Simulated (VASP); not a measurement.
# SnAu (P6_3/mmc) in VASP: single point with LDA

Aim: the single point of SnAu with LDA.

Program: VASP 6.6.1. These are calculated values, not measurements. Logs are shortened: lines on timing, memory, paths and dates and some standing lists are left out, and cuts for length are marked.

## (1) The cell of the first run

The structure is hexagonal, space group P6_3/mmc (No. 194). Conventional cell: a = 4.361 Å, b = 4.361 Å, c = 5.594 Å, α = 90.00°, β = 90.00°, γ = 120.00°. Sn (site symmetry -6m2) has 6 Au at 2.88 Å and 6 Sn at 3.76 Å within 3.8 Å. Au (site symmetry -3m) has 2 Au at 2.80 Å and 6 Sn at 2.88 Å within 3.7 Å.

## (2) Single point, LDA

INCAR

```
ALGO = Normal
EDIFF = 1E-6
ENCUT = 500
GGA = CA
GGA_COMPAT = False
ISIF = 2
ISMEAR = 0
LASPH = True
LCHARG = False
LREAL = False
LWAVE = False
NBANDS = 33
NELM = 120
PREC = Accurate
SIGMA = 0.1
```

KPOINTS

```
k-points
0
Gamma
  12 12 8
```

POSCAR

```
SnAu
1.0
    4.3610265800      0.0000000000      0.0000000000
   -2.1805132900      3.7767598000      0.0000000000
    0.0000000000      0.0000000000      5.5940042400
Sn Au
2 2
Direct
    0.6666666700      0.3333333300      0.7500000000
    0.3333333300      0.6666666700      0.2500000000
    0.0000000000      0.0000000000      0.5000000000
    0.0000000000      0.0000000000      0.0000000000
```

Potentials or basis: VASP PAW LDA potentials, release 64 (Sn_d, Au).

Started as:

```sh
$ cat potpaw_LDA.64/Sn_d/POTCAR potpaw_LDA.64/Au/POTCAR > POTCAR
$ mpirun -np 1 vasp_std > vasp.out
```

OUTCAR:

```text
EDIFF = 1E-6
   ENCUT = 500
   GGA = CA
   ISIF = 2
   ISMEAR = 0
   LASPH = True
   LREAL = False
   NELM = 120
   PREC = Accurate

 ion  position               nearest neighbor table
   1  0.667  0.333  0.750-   3 2.88   4 2.88   3 2.88   4 2.88   3 2.88   4 2.88
   2  0.333  0.667  0.250-   3 2.88   4 2.88   3 2.88   4 2.88   3 2.88   4 2.88
   3  0.000  0.000  0.500-   4 2.80   4 2.80   1 2.88   2 2.88   2 2.88   1 2.88   1 2.88   2 2.88

   4  0.000  0.000  0.000-   3 2.80   3 2.80   1 2.88   2 2.88   2 2.88   1 2.88   1 2.88   2 2.88

  LATTYP: Found a hexagonal cell.
 ALAT       =     4.3610265800
 C/A-ratio  =     1.2827264722

  Lattice vectors:

 A1 = (   4.3610265800,   0.0000000000,   0.0000000000)
 A2 = (  -2.1805132900,   3.7767598000,   0.0000000000)
 A3 = (   0.0000000000,   0.0000000000,   5.5940042400)

Analysis of symmetry for initial positions (statically):
=====================================================================
 Subroutine PRICEL returns:
 Original cell was already a primitive cell.

 Routine SETGRP: Setting up the symmetry group for a
 hexagonal supercell.

 Subroutine GETGRP returns: Found 24 space group operations
 (whereof 12 operations were pure point group operations)
 out of a pool of 24 trial point group operations.

The static configuration has the point symmetry D_3d.
 The point group associated with its full space group is D_6h.

Analysis of symmetry for dynamics (positions and initial velocities):
=====================================================================
 Subroutine PRICEL returns:
 Original cell was already a primitive cell.

 Routine SETGRP: Setting up the symmetry group for a
 hexagonal supercell.

 Subroutine GETGRP returns: Found 24 space group operations
 (whereof 12 operations were pure point group operations)
 out of a pool of 24 trial point group operations.

The dynamic configuration has the point symmetry D_3d.
 The point group associated with its full space group is D_6h.

 Subroutine INISYM returns: Found 24 space group operations
 (whereof 12 operations are pure point group operations),
 and found     1 'primitive' translations

----------------------------------------------------------------------------------------

                                     Primitive cell

  volume of cell :      92.1363

  direct lattice vectors                    reciprocal lattice vectors
     4.361026580  0.000000000  0.000000000     0.229303808  0.132388615  0.000000000
    -2.180513290  3.776759800  0.000000000     0.000000000  0.264777230  0.000000000
     0.000000000  0.000000000  5.594004240     0.000000000  0.000000000  0.178762825

  length of vectors
     4.361026580  4.361026576  5.594004240     0.264777230  0.264777230  0.178762825

  position of ions in fractional coordinates (direct lattice)
     0.666666670  0.333333330  0.750000000
     0.333333330  0.666666670  0.250000000
     0.000000000  0.000000000  0.500000000
     0.000000000  0.000000000  0.000000000

  ion indices of the primitive-cell ions
   primitive index   ion index
                 1           1
                 2           2
                 3           3
                 4           4

----------------------------------------------------------------------------------------

 KPOINTS: k-points

Automatic generation of k-mesh.
 Grid dimensions read from file:
 generate k-points for:   12   12    8

 Generating k-lattice:

  Cartesian coordinates                     Fractional coordinates (reciprocal lattice)
     0.019108651  0.011032385  0.000000000     0.083333333  0.000000000  0.000000000
     0.000000000  0.022064769  0.000000000     0.000000000  0.083333333  0.000000000
     0.000000000  0.000000000  0.022345353     0.000000000  0.000000000  0.125000000

  Length of vectors
     0.022064769  0.022064769  0.022345353

  Shift w.r.t. Gamma in fractional coordinates (k-lattice)
     0.000000000  0.000000000  0.000000000

 Subroutine IBZKPT returns following result:
 ===========================================

 Found     95 irreducible k-points:

 Following reciprocal coordinates:
            Coordinates               Weight
  0.000000  0.000000  0.000000      1.000000
  0.083333  0.000000  0.000000      6.000000
  0.166667  0.000000  0.000000      6.000000
  0.250000  0.000000  0.000000      6.000000
  0.333333  0.000000  0.000000      6.000000
  0.416667  0.000000  0.000000      6.000000
[... 16 lines left out ...]
  0.250000  0.000000  0.125000     12.000000
  0.333333  0.000000  0.125000     12.000000
 [... further k-points ...]
   k-points           NKPTS =     95   k-points in BZ     NKDIM =     95   number of bands    NBANDS=     33
   number of dos      NEDOS =    301   number of ions     NIONS =      4
   total plane-waves  NPLWV =  43008
   dimension x,y,z NGX =    32 NGY =   32 NGZ =   42
   dimension x,y,z NGXF=    64 NGYF=   64 NGZF=   84
   ions per type =               2   2
   NGX,Y,Z   is equivalent  to a cutoff of  12.20, 12.20, 12.48 a.u.
   NGXF,Y,Z  is equivalent  to a cutoff of  24.40, 24.40, 24.96 a.u.
 SYSTEM =  unknown system
   PREC   = accura    normal or accurate (medium, high low for compatibility)
   ISTART =      0    job   : 0-new  1-cont  2-samecut
   ICHARG =      2    charge: 1-file 2-atom 10-const
   ISPIN  =      1    spin polarized calculation?
   LNONCOLLINEAR =      F non collinear calculations
   LSORBIT =      F    spin-orbit coupling
   LASPH  =      T    aspherical Exc in radial PAW
   ENCUT  =  500.0 eV  36.75 Ry    6.06 a.u.   7.95  7.95 10.20*2*pi/ulx,y,z
   NELM   =    120;   NELMIN=  2; NELMDL= -5     # of ELM steps
   EDIFF  = 0.1E-05   stopping-criterion for ELM
   LREAL  =      F    real-space projection
   EDIFFG = 0.1E-04   stopping-criterion for IOM
   NSW    =      0    number of steps for IOM
   IBRION =     -1    ionic relax: 0-MD 1-quasi-New 2-CG
   NFREE  =      0    steps in history (QN), initial steepest desc. (CG)
   ISIF   =      2    stress and relaxation
   ISYM   =      2    0-nonsym 1-usesym 2-fastsym
   POTIM  = 0.5000    time-step for ionic-motion
   TEBEG  =    0.0;   TEEND  =   0.0 temperature during run
   PSTRESS=    0.0 pullay stress
   NELECT =      50.0000    total number of electrons
   NUPDOWN=      -1.0000    fix difference up-down
   EMIN   =  10.00;   EMAX   =-10.00  energy-range for DOS
   EFERMI =   0.00;   METHOD = LEGACY
   ISMEAR =     0;   SIGMA  =   0.10  broadening in eV -4-tet -1-fermi 0-gaus
   EFERMI_NEDOS =   21; number of points for ismear=-14 and -15
   IALGO  =     38    algorithm
   IMIX   =      4    mixing-type and parameters
     AMIX     =   0.40;   BMIX     =  1.00
     AMIX_MAG =   1.60;   BMIX_MAG =  1.00
  volume/ion in A,a.u.               =      23.03       155.44
  Fermi-wavevector in a.u.,A,eV,Ry     =   1.335328  2.523404 24.260550  1.783100
  Thomas-Fermi vector in A             =   2.464040
   LORBIT       =      0    0 simple, 1 ext, 2 COOP (PROOUT), +10 PAW based schemes
   GGA     = CA    functional components
   LHFCALC =     F    Hartree Fock is set to
   AEXX    =    0.0000 exact exchange contribution
   IVDW    =     0    specifies the selected vdW correction
   LEPSILON=     F    determine dielectric tensor
   LRPA    =     F    only Hartree local field effects (RPA)
 non-spin polarized calculation
 Gauss-broadening in eV      SIGMA  =   0.10
  energy-cutoff  :      500.00
  volume of cell :       92.14
 maximum number of plane-waves:      2370
 NGX is ok and might be reduce to    32

 number of electron      50.0000013 magnetization

 Free energy of the ion-electron system (eV)
  ---------------------------------------------------
  ext. energy  EPLUGINS =         0.00000000
  ---------------------------------------------------
  free energy    TOTEN  =       -18.61494041 eV

  energy without entropy =      -18.60887248  energy(sigma->0) =      -18.61190645

 E-fermi :   7.9769     XC(G=0): -11.2028

 val. band max:        7.9706581206   @ k =   0.3333   0.0833   0.5000
 cond. band min:       7.9815407970   @ k =   0.0833   0.0000   0.0000
 fundamental gap:      0.0108826764
 Fermi energy:         7.9768609360

 k-point     1 :       0.0000    0.0000    0.0000
  band No.  band energies     occupation
      1     -13.4906      2.00000
      2     -13.4906      2.00000
      3     -13.4720      2.00000
      4     -13.4720      2.00000
      5     -13.4663      2.00000
      6     -13.4663      2.00000
[... 25 lines left out ...]
     32      13.8605      0.00000
     33      15.2982      0.00000

 k-point     2 :       0.0833    0.0000    0.0000
  band No.  band energies     occupation
      1     -13.4905      2.00000
      2     -13.4892      2.00000
      3     -13.4723      2.00000
      4     -13.4710      2.00000
      5     -13.4676      2.00000
      6     -13.4655      2.00000
[... 25 lines left out ...]
     32      14.0757      0.00000
     33      14.2266      0.00000

 k-point     3 :       0.1667    0.0000    0.0000
  band No.  band energies     occupation
      1     -13.4903      2.00000
      2     -13.4861      2.00000
      3     -13.4742      2.00000
      4     -13.4693      2.00000
      5     -13.4684      2.00000
      6     -13.4635      2.00000
[... 25 lines left out ...]
     32      14.5644      0.00000
     33      14.5705      0.00000

 k-point     4 :       0.2500    0.0000    0.0000
  band No.  band energies     occupation
      1     -13.4900      2.00000
      2     -13.4835      2.00000
      3     -13.4789      2.00000
      4     -13.4679      2.00000
      5     -13.4648      2.00000
      6     -13.4607      2.00000
[... 673 lines left out ...]
     32      14.3766      0.00000
     33      14.7230      0.00000

 k-point    23 :       0.2500    0.0000    0.1250
  band No.  band energies     occupation
      1     -13.4889      2.00000
      2     -13.4853      2.00000
      3     -13.4760      2.00000
      4     -13.4689      2.00000
      5     -13.4657      2.00000
      6     -13.4597      2.00000
[... 25 lines left out ...]
     32      14.3689      0.00000
     33      15.0976      0.00000

 k-point    24 :       0.3333    0.0000    0.1250
  band No.  band energies     occupation
      1     -13.4885      2.00000
      2     -13.4867      2.00000
      3     -13.4793      2.00000
      4     -13.4665      2.00000
      5     -13.4621      2.00000
      6     -13.4570      2.00000
[... 25 lines left out ...]
     32      14.2996      0.00000
     33      15.7140      0.00000

 [... further k-points ...]

------------------------ aborting loop because EDIFF is reached ----------------------------------------

  FORCE on cell =-STRESS in cart. coord.  units (eV):
  Direction    XX          YY          ZZ          XY          YZ          ZX
  --------------------------------------------------------------------------------------
  -------------------------------------------------------------------------------------
  Total       -2.1907877     -2.1907877     -2.4341603      0.0000000     -0.0000000      0.0000000
  in kB      -38.0960536    -38.0960535    -42.3281084      0.0000000     -0.0000000      0.0000000
  external PRESSURE =     -39.5067385 kB  Pullay stress =       0.0000000 kB

 VOLUME and BASIS-vectors are now :
 -----------------------------------------------------------------------------
  energy-cutoff  :      500.00
  volume of cell :       92.14
      direct lattice vectors                 reciprocal lattice vectors
     4.361026580  0.000000000  0.000000000     0.229303808  0.132388615  0.000000000
    -2.180513290  3.776759800  0.000000000     0.000000000  0.264777230  0.000000000
     0.000000000  0.000000000  5.594004240     0.000000000  0.000000000  0.178762825

 POSITION                                       TOTAL-FORCE (eV/Angst)
 -----------------------------------------------------------------------------------
      2.18051      1.25892      4.19550        -0.000000     -0.000000      0.000000
     -0.00000      2.51784      1.39850         0.000000      0.000000      0.000000
      0.00000      0.00000      2.79700         0.000000      0.000000      0.000000
      0.00000      0.00000      0.00000         0.000000      0.000000      0.000000
 -----------------------------------------------------------------------------------
    total drift:                               -0.000005      0.000003      0.000000

  FREE ENERGIE OF THE ION-ELECTRON SYSTEM (eV)
  ---------------------------------------------------
  free  energy   TOTEN  =       -18.6149404117 eV

  energy  without entropy=      -18.6088724819  energy(sigma->0) =      -18.61190645
```

Wall time 2.4 min (1 thread of Intel Xeon (Emerald Rapids), shared host); peak memory 0.34 GiB.

Results:

- Free energy: -18.6149 eV
- Pressure: -4.0 GPa
- Band gap on the k mesh: zero (bands 25 and 26 overlap by 4.69 eV)

Levels at points of the mesh, in eV from the Fermi level:
```tsv
k point	band 21	band 22	band 23	band 24	band 25	band 26	band 27	band 28	band 29	band 30
(0.00, 0.00, 0.00)	-3.71	-3.71	-0.92	0.91	0.91	2.79	2.91	3.27	3.27	4.02
(0.50, 0.00, 0.00)	-3.78	-3.70	-2.05	-1.77	-1.72	-1.26	0.72	3.68	4.68	4.71
(0.00, 0.00, 0.50)	-4.71	-4.71	-0.03	-0.03	2.52	2.52	2.52	2.52	4.57	4.57
(0.50, 0.00, 0.50)	-4.35	-4.35	-3.81	-3.81	0.60	0.60	1.60	1.60	4.65	4.65
```

Caveat: the cell stands under tension; spin-orbit coupling is left out, which moves the levels of the heavy elements.
